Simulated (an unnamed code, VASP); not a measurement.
## Si in VASP and in the unnamed code

```
Si
1.0
    -1.65882    1.65882    1.34623
     1.65882   -1.65882    1.34623
     1.65882    1.65882   -1.34623
Si
1
Cartesian
  0.0000 0.0000 0.0000
```

Alike in both runs: task single point; functional HSE06; k mesh 8 × 8 × 8; occupations fermi-dirac, width 0.05 eV; no spin polarisation.

```csv
,VASP,unnamed code
version,VASP 6.6.1,unnamed code
potentials or method,"VASP PAW PBE potentials, release 64 (Si)",unnamed-code PAW
plane-wave cutoff (eV),520,420
valence electrons in the cell,4,4
```

The unnamed code gave:

* gap on the k mesh at the Fermi level (eV): none
* pressure (GPa): -3.5
* traceless stress, the component that is largest in VASP (GPa): -6.00

Problem. What did VASP give for the same quantities?

Solution. gap on the k mesh at the Fermi level (eV): none; pressure (GPa): -3.7; traceless stress, the component that is largest in VASP (GPa): -6.03.

A gap of «none» marks a metal or a gap that the smearing closes.

The k mesh is coarse, so the values compare programs but aren't converged.

How long it took:

- unnamed code: 11 s of wall time on 1 NVIDIA H100 GPU, with 2 threads of an AMD EPYC 7R13 (Zen 3).

Each time is that of a single run on a host shared with other jobs, which can slow it. A run may also have computed things that aren't shown. The unnamed code was a development build. These times show the scale of the cost.
